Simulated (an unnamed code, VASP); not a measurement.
# TiO2 in VASP and in the unnamed code

```
Ti O
1.0
     4.54306    0.00000    0.00000
     0.00000    4.54306    0.00000
     0.00000    0.00000    2.95350
Ti O
2 4
Direct
  0.00000 0.00000 0.00000
  0.50000 0.50000 0.50000
  0.30391 0.30391 0.00000
  0.19609 0.80391 0.50000
  0.69609 0.69609 0.00000
  0.80391 0.19609 0.50000
```

Change from the starting cell: biaxial_xy strain -1.2%.

Alike in both runs: task single point; functional PBE; k mesh 6 × 6 × 8; occupations fermi-dirac, width 0.02 eV; no spin polarisation.

```csv
,VASP,unnamed code
version,VASP 6.6.1,unnamed code
potentials or method,"VASP PAW PBE potentials, release 64 (Ti_sv, O)","plane waves, PAW"
plane-wave cutoff (eV),520,420
valence electrons in the cell,48,48
```

|  | VASP | unnamed code | unnamed code less VASP |
| --- | --- | --- | --- |
| gap on the k mesh at the Fermi level (eV) | 1.87 | 1.90 | +0.028 |
| pressure (GPa) | 11.4 | 10.6 | -0.71 |
| traceless stress, the component that is largest in VASP (GPa) | -1.24 | -1.43 | -0.184 |
| rms of the force components (eV/Å) | 0.032 | 0.022 | -0.0102 |

Atom by atom the forces differ by 0.010 eV/Å (rms over components).

How long it took:

- unnamed code: 1.8 s of wall time on 4 threads of an Arm Neoverse V1, started by `dft run input.yaml --threads 4 --pin off --max-ram 5529MiB --backend cpu --events-out ev --progress --plain --runs-dir out`.

Each time is that of a single run on a shared host, so it is rough. A run may also have computed things that aren't shown. The unnamed code was a development build.
